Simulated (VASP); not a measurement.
# C (Fd-3m) in VASP: single point with r2SCAN

Aim: the single point of C with r2SCAN.

All numbers are computed with VASP 6.6.1; they aren't measurements. Logs are shortened: lines on timing, memory, paths and dates and some standing lists are left out, and cuts for length are marked.

**1. The cell of the first run**

The structure is cubic, space group Fd-3m (No. 227). Conventional cell: a = 3.560 Å, b = 3.560 Å, c = 3.560 Å, α = 90.00°, β = 90.00°, γ = 90.00°. C (site symmetry -43m) has 4 C at 1.54 Å within 2.1 Å.

**2. Single point, r2SCAN**

The input, POSCAR:

```
C
1.0
    0.0000000000      1.7801408483      1.7801408483
    1.7801408483      0.0000000000      1.7801408483
    1.7801408483      1.7801408483      0.0000000000
C
2
Direct
    0.5000000000      0.5000000000      0.5000000000
    0.7500000000      0.7500000000      0.7500000000
```

The input, INCAR.step1:

```
SYSTEM = C
PREC = Accurate
ENCUT = 1430
ISMEAR = -1
SIGMA = 0.1
LREAL = .FALSE.
LASPH = .TRUE.
NELM = 120
NBANDS = 11
GGA = PE
ALGO = Normal
EDIFF = 1E-5
LWAVE = .TRUE.
LCHARG = .FALSE.
GGA_COMPAT = .FALSE.
```

The input, INCAR.step2:

```
SYSTEM = C
PREC = Accurate
ENCUT = 1430
EDIFF = 1E-6
ISMEAR = -1
SIGMA = 0.1
LREAL = .FALSE.
LASPH = .TRUE.
NELM = 120
ALGO = Normal
ISIF = 2
LWAVE = .FALSE.
LCHARG = .FALSE.
METAGGA = R2SCAN
LMIXTAU = .TRUE.
NBANDS = 11
ISTART = 1
GGA_COMPAT = .FALSE.
```

The input, KPOINTS:

```
Automatic mesh
0
G
  22 22 22
  0 0 0
```

Potentials or basis: VASP PAW PBE potentials, release 64 (C_h).

Command:

```bash
$ cat potpaw_PBE.64/C_h/POTCAR > POTCAR
$ cp INCAR.step1 INCAR
$ mpirun -np 1 vasp_std > vasp.out
$ cp INCAR.step2 INCAR
$ mpirun -np 1 vasp_std > vasp.out
```

OUTCAR:

```text
SYSTEM = C
   PREC = Accurate
   ENCUT = 1430
   EDIFF = 1E-6
   ISMEAR = -1
   LREAL = .FALSE.
   LASPH = .TRUE.
   NELM = 120
   ISIF = 2
   METAGGA = R2SCAN
   ISTART = 1

 ion  position               nearest neighbor table
   1  0.500  0.500  0.500-
   2  0.750  0.750  0.750-

  LATTYP: Found a face centered cubic cell.
 ALAT       =     3.5602816966

  Lattice vectors:

 A1 = (   0.0000000000,   1.7801408483,   1.7801408483)
 A2 = (   1.7801408483,   0.0000000000,   1.7801408483)
 A3 = (   1.7801408483,   1.7801408483,   0.0000000000)

Analysis of symmetry for initial positions (statically):
=====================================================================
 Subroutine PRICEL returns:
 Original cell was already a primitive cell.

 Routine SETGRP: Setting up the symmetry group for a
 face centered cubic supercell.

 Subroutine GETGRP returns: Found 48 space group operations
 (whereof 24 operations were pure point group operations)
 out of a pool of 48 trial point group operations.

The static configuration has the point symmetry T_d .
 The point group associated with its full space group is O_h .

Analysis of symmetry for dynamics (positions and initial velocities):
=====================================================================
 Subroutine PRICEL returns:
 Original cell was already a primitive cell.

 Routine SETGRP: Setting up the symmetry group for a
 face centered cubic supercell.

 Subroutine GETGRP returns: Found 48 space group operations
 (whereof 24 operations were pure point group operations)
 out of a pool of 48 trial point group operations.

The dynamic configuration has the point symmetry T_d .
 The point group associated with its full space group is O_h .

 Subroutine INISYM returns: Found 48 space group operations
 (whereof 24 operations are pure point group operations),
 and found     1 'primitive' translations

----------------------------------------------------------------------------------------

                                     Primitive cell

  volume of cell :      11.2822

  direct lattice vectors                    reciprocal lattice vectors
     0.000000000  1.780140848  1.780140848    -0.280876651  0.280876651  0.280876651
     1.780140848  0.000000000  1.780140848     0.280876651 -0.280876651  0.280876651
     1.780140848  1.780140848  0.000000000     0.280876651  0.280876651 -0.280876651

  length of vectors
     2.517499331  2.517499331  2.517499331     0.486492630  0.486492630  0.486492630

  position of ions in fractional coordinates (direct lattice)
     0.500000000  0.500000000  0.500000000
     0.750000000  0.750000000  0.750000000

  ion indices of the primitive-cell ions
   primitive index   ion index
                 1           1
                 2           2

----------------------------------------------------------------------------------------

 KPOINTS: Automatic mesh

Automatic generation of k-mesh.
 Grid dimensions read from file:
 generate k-points for:   22   22   22

 Generating k-lattice:

  Cartesian coordinates                     Fractional coordinates (reciprocal lattice)
    -0.012767121  0.012767121  0.012767121     0.045454545  0.000000000  0.000000000
     0.012767121 -0.012767121  0.012767121     0.000000000  0.045454545  0.000000000
     0.012767121  0.012767121 -0.012767121     0.000000000  0.000000000  0.045454545

  Length of vectors
     0.022113301  0.022113301  0.022113301

  Shift w.r.t. Gamma in fractional coordinates (k-lattice)
     0.000000000  0.000000000  0.000000000

 Subroutine IBZKPT returns following result:
 ===========================================

 Found    328 irreducible k-points:

 Following reciprocal coordinates:
            Coordinates               Weight
  0.000000  0.000000  0.000000      1.000000
  0.045455  0.000000  0.000000      8.000000
  0.090909  0.000000  0.000000      8.000000
  0.136364  0.000000  0.000000      8.000000
  0.181818  0.000000  0.000000      8.000000
  0.227273  0.000000  0.000000      8.000000
[... 16 lines left out ...]
  0.500000  0.045455  0.000000     24.000000
 -0.454545  0.045455  0.000000     24.000000
 [... further k-points ...]
   k-points           NKPTS =    328   k-points in BZ     NKDIM =    328   number of bands    NBANDS=     11
   number of dos      NEDOS =    301   number of ions     NIONS =      2
   total plane-waves  NPLWV =  32768
   dimension x,y,z NGX =    32 NGY =   32 NGZ =   32
   dimension x,y,z NGXF=    64 NGYF=   64 NGZF=   64
   ions per type =               2
   NGX,Y,Z   is equivalent  to a cutoff of  21.13, 21.13, 21.13 a.u.
   NGXF,Y,Z  is equivalent  to a cutoff of  42.26, 42.26, 42.26 a.u.
 SYSTEM =  C
   PREC   = accura    normal or accurate (medium, high low for compatibility)
   ISTART =      1    job   : 0-new  1-cont  2-samecut
   ICHARG =      0    charge: 1-file 2-atom 10-const
   ISPIN  =      1    spin polarized calculation?
   LNONCOLLINEAR =      F non collinear calculations
   LSORBIT =      F    spin-orbit coupling
   LASPH  =      T    aspherical Exc in radial PAW
   ENCUT  = 1430.0 eV 105.10 Ry   10.25 a.u.   7.76  7.76  7.76*2*pi/ulx,y,z
   NELM   =    120;   NELMIN=  2; NELMDL=  0     # of ELM steps
   EDIFF  = 0.1E-05   stopping-criterion for ELM
   LREAL  =      F    real-space projection
   EDIFFG = 0.1E-04   stopping-criterion for IOM
   NSW    =      0    number of steps for IOM
   IBRION =     -1    ionic relax: 0-MD 1-quasi-New 2-CG
   NFREE  =      0    steps in history (QN), initial steepest desc. (CG)
   ISIF   =      2    stress and relaxation
   ISYM   =      2    0-nonsym 1-usesym 2-fastsym
   POTIM  = 0.5000    time-step for ionic-motion
   TEBEG  =    0.0;   TEEND  =   0.0 temperature during run
   PSTRESS=    0.0 pullay stress
   NELECT =       8.0000    total number of electrons
   NUPDOWN=      -1.0000    fix difference up-down
   EMIN   =  10.00;   EMAX   =-10.00  energy-range for DOS
   EFERMI =   0.00;   METHOD = LEGACY
   ISMEAR =    -1;   SIGMA  =   0.10  broadening in eV -4-tet -1-fermi 0-gaus
   EFERMI_NEDOS =   21; number of points for ismear=-14 and -15
   IALGO  =     38    algorithm
   IMIX   =      4    mixing-type and parameters
     AMIX     =   0.40;   BMIX     =  1.00
     AMIX_MAG =   1.60;   BMIX_MAG =  1.00
  volume/ion in A,a.u.               =       5.64        38.07
  Fermi-wavevector in a.u.,A,eV,Ry     =   1.459846  2.758709 28.996072  2.131151
  Thomas-Fermi vector in A             =   2.576365
   LORBIT       =      0    0 simple, 1 ext, 2 COOP (PROOUT), +10 PAW based schemes
   METAGGA = R2SCAN    functional components
   LHFCALC =     F    Hartree Fock is set to
   AEXX    =    0.0000 exact exchange contribution
   IVDW    =     0    specifies the selected vdW correction
   LEPSILON=     F    determine dielectric tensor
   LRPA    =     F    only Hartree local field effects (RPA)
 non-spin polarized calculation
  energy-cutoff  :     1430.00
  volume of cell :       11.28
 maximum number of plane-waves:      1411
   NGX = 15   NGY = 15   NGZ = 15

 number of electron       8.0000000 magnetization

 Free energy of the ion-electron system (eV)
  ---------------------------------------------------
  ext. energy  EPLUGINS =         0.00000000
  ---------------------------------------------------
  free energy    TOTEN  =       -19.72262922 eV

  energy without entropy =      -19.72262922  energy(sigma->0) =      -19.72262922

 E-fermi :  12.9112     XC(G=0): -14.2997

 val. band max:       10.9932138716   @ k =   0.0000   0.0000   0.0000
 cond. band min:      15.3563796167   @ k =   0.3636   0.3636   0.0000
 fundamental gap:      4.3631657451
 Fermi energy:        12.9112134341

 k-point     1 :       0.0000    0.0000    0.0000
  band No.  band energies     occupation
      1     -11.7510      2.00000
      2      10.9932      2.00000
      3      10.9932      2.00000
      4      10.9932      2.00000
      5      16.8877      0.00000
      6      16.8877      0.00000
      7      16.8877      0.00000
      8      24.9762      0.00000
      9      31.4678      0.00000
     10      38.4054      0.00000
     11      38.4054      0.00000

 k-point     2 :       0.0455    0.0000    0.0000
  band No.  band energies     occupation
      1     -11.6910      2.00000
      2      10.5581      2.00000
      3      10.8833      2.00000
      4      10.8833      2.00000
      5      17.0316      0.00000
      6      17.0316      0.00000
      7      17.1586      0.00000
      8      25.0357      0.00000
      9      31.5764      0.00000
     10      37.4163      0.00000
     11      37.4163      0.00000

 k-point     3 :       0.0909    0.0000    0.0000
  band No.  band energies     occupation
      1     -11.5112      2.00000
      2       9.4649      2.00000
      3      10.5902      2.00000
      4      10.5902      2.00000
      5      17.4182      0.00000
      6      17.4182      0.00000
      7      17.7658      0.00000
      8      25.2133      0.00000
      9      31.8734      0.00000
     10      36.1766      0.00000
     11      36.1766      0.00000

 k-point     4 :       0.1364    0.0000    0.0000
  band No.  band energies     occupation
      1     -11.2124      2.00000
      2       8.0308      2.00000
      3      10.1913      2.00000
      4      10.1913      2.00000
      5      17.9463      0.00000
      6      17.9463      0.00000
      7      18.4164      0.00000
      8      25.5031      0.00000
      9      32.2737      0.00000
     10      35.1952      0.00000
     11      35.1952      0.00000
[... 239 lines left out ...]
 k-point    22 :       0.4545    0.0455    0.0000
  band No.  band energies     occupation
      1      -6.4625      2.00000
      2      -2.1315      2.00000
      3       7.8794      2.00000
      4       7.9427      2.00000
      5      19.7122      0.00000
      6      20.2191      0.00000
      7      20.4117      0.00000
      8      27.6674      0.00000
      9      33.7880      0.00000
     10      36.5731      0.00000
     11      37.5199      0.00000

 k-point    23 :       0.5000    0.0455    0.0000
  band No.  band energies     occupation
      1      -5.7887      2.00000
      2      -2.9708      2.00000
      3       7.7953      2.00000
      4       7.8972      2.00000
      5      19.8123      0.00000
      6      20.1379      0.00000
      7      20.4348      0.00000
      8      27.7679      0.00000
      9      34.0106      0.00000
     10      36.6464      0.00000
     11      38.1617      0.00000

 k-point    24 :      -0.4545    0.0455    0.0000
  band No.  band energies     occupation
      1      -5.9530      2.00000
      2      -2.7732      2.00000
      3       7.7246      2.00000
      4       7.9939      2.00000
      5      19.9077      0.00000
      6      20.0431      0.00000
      7      20.4239      0.00000
      8      27.7637      0.00000
      9      33.9676      0.00000
     10      36.7248      0.00000
     11      37.6037      0.00000

 [... further k-points ...]

------------------------ aborting loop because EDIFF is reached ----------------------------------------

  FORCE on cell =-STRESS in cart. coord.  units (eV):
  Direction    XX          YY          ZZ          XY          YZ          ZX
  --------------------------------------------------------------------------------------
  -------------------------------------------------------------------------------------
  Total       -0.0443178     -0.0443178     -0.0443178     -0.0000000      0.0000000     -0.0000000
  in kB       -6.2935547     -6.2935547     -6.2935547     -0.0000000      0.0000000     -0.0000000
  external PRESSURE =      -6.2935547 kB  Pullay stress =       0.0000000 kB

 VOLUME and BASIS-vectors are now :
 -----------------------------------------------------------------------------
  energy-cutoff  :     1430.00
  volume of cell :       11.28
      direct lattice vectors                 reciprocal lattice vectors
     0.000000000  1.780140848  1.780140848    -0.280876651  0.280876651  0.280876651
     1.780140848  0.000000000  1.780140848     0.280876651 -0.280876651  0.280876651
     1.780140848  1.780140848  0.000000000     0.280876651  0.280876651 -0.280876651

 POSITION                                       TOTAL-FORCE (eV/Angst)
 -----------------------------------------------------------------------------------
      1.78014      1.78014      1.78014        -0.000000     -0.000000     -0.000000
      2.67021      2.67021      2.67021         0.000000      0.000000      0.000000
 -----------------------------------------------------------------------------------
    total drift:                               -0.000000     -0.000000      0.000000

  FREE ENERGIE OF THE ION-ELECTRON SYSTEM (eV)
  ---------------------------------------------------
  free  energy   TOTEN  =       -19.7226292153 eV

  energy  without entropy=      -19.7226292153  energy(sigma->0) =      -19.72262922
```

Wall time 7.4 min (1 thread of AMD EPYC 7R43 (Zen 3), shared host); peak memory 0.25 GiB.

Results:

```
Free energy            : -19.7226 eV
Pressure               : -0.6 GPa
Band gap on the k mesh : 4.36 eV (least direct gap 5.89 eV)
```

Caveat: the PAW data sets were made with another functional, which shifts forces and pressure a little. A k mesh can miss the band edges.
